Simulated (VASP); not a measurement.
# Cr3Co: single point with LDA

The system is Cr3Co.

```
Co Cr
1.0
     2.48229    4.29944    0.00000
    -2.48229    4.29944    0.00000
     0.00000    0.00000    3.98484
Co Cr
2 6
Cartesian
  -0.0002 2.8664 0.9962
  -0.0002 5.7324 2.9886
  0.0000 7.1629 0.9962
  -1.2387 3.5814 2.9886
  -1.2387 5.0175 0.9962
  0.0000 1.4360 2.9886
  1.2387 5.0175 0.9962
  1.2387 3.5814 2.9886
```

```yaml
Program: VASP 6.6.1
Task: single point
Functional: LDA
Potentials_or_basis: VASP PAW LDA potentials, release 64 (Co, Cr_pv)
Cutoff: 520 eV
k_mesh: 6 × 6 × 8
Occupations: methfessel-paxton, width 0.1017 eV
Spin: no spin polarisation
```

| Quantity | Value |
| --- | --- |
| Pressure | -0.1 GPa |
| Largest force | 0.170 eV/Å |
| Band gap on the k mesh | zero (bands 45 and 46 overlap by 1.11 eV) |

Forces on the atoms (eV/Å):
```
Co   0.002 -0.002  0.000
Co   0.002  0.002  0.000
Cr  -0.002  0.169  0.000
Cr  -0.148  0.083  0.000
Cr  -0.148 -0.083  0.000
Cr  -0.002 -0.169  0.000
Cr   0.147 -0.085  0.000
Cr   0.147  0.085  0.000
```

Stress tensor (GPa, compression positive):
```
 0.02  0.00  0.00
 0.00  0.02  0.00
 0.00  0.00 -0.36
```

Levels at points of the mesh, in eV from the Fermi level:
```
           k point  band 41  band 42  band 43  band 44  band 45  band 46  band 47  band 48  band 49  band 50
(0.00, 0.00, 0.00)    -0.51    -0.51    -0.49    -0.49     0.03     0.03     0.08     0.08     1.12     1.96
(0.50, 0.00, 0.00)    -0.66    -0.46    -0.44    -0.24    -0.19    -0.12     0.25     0.54     0.55     0.72
(0.50, 0.50, 0.00)    -0.66    -0.46    -0.44    -0.24    -0.19    -0.12     0.25     0.54     0.55     0.72
(0.00, 0.00, 0.50)    -0.13    -0.13     0.71     0.71     0.89     0.89     1.35     1.35     1.35     1.35
(0.50, 0.00, 0.50)    -0.83    -0.83    -0.43    -0.43    -0.06    -0.06     0.13     0.13     0.55     0.55
(0.50, 0.50, 0.50)    -0.83    -0.83    -0.43    -0.43    -0.06    -0.06     0.13     0.13     0.55     0.55
```

Wall time 6.1 min on 1 thread of Intel(R) Xeon(R) Platinum 8375C CPU @ 2.90GHz (Ice Lake), with other jobs on the host, peak memory 0.33 GiB.

Caveat: the run has no spin polarisation. Spin polarisation is off, so any magnetic state and its effect on volume and gap are missing.
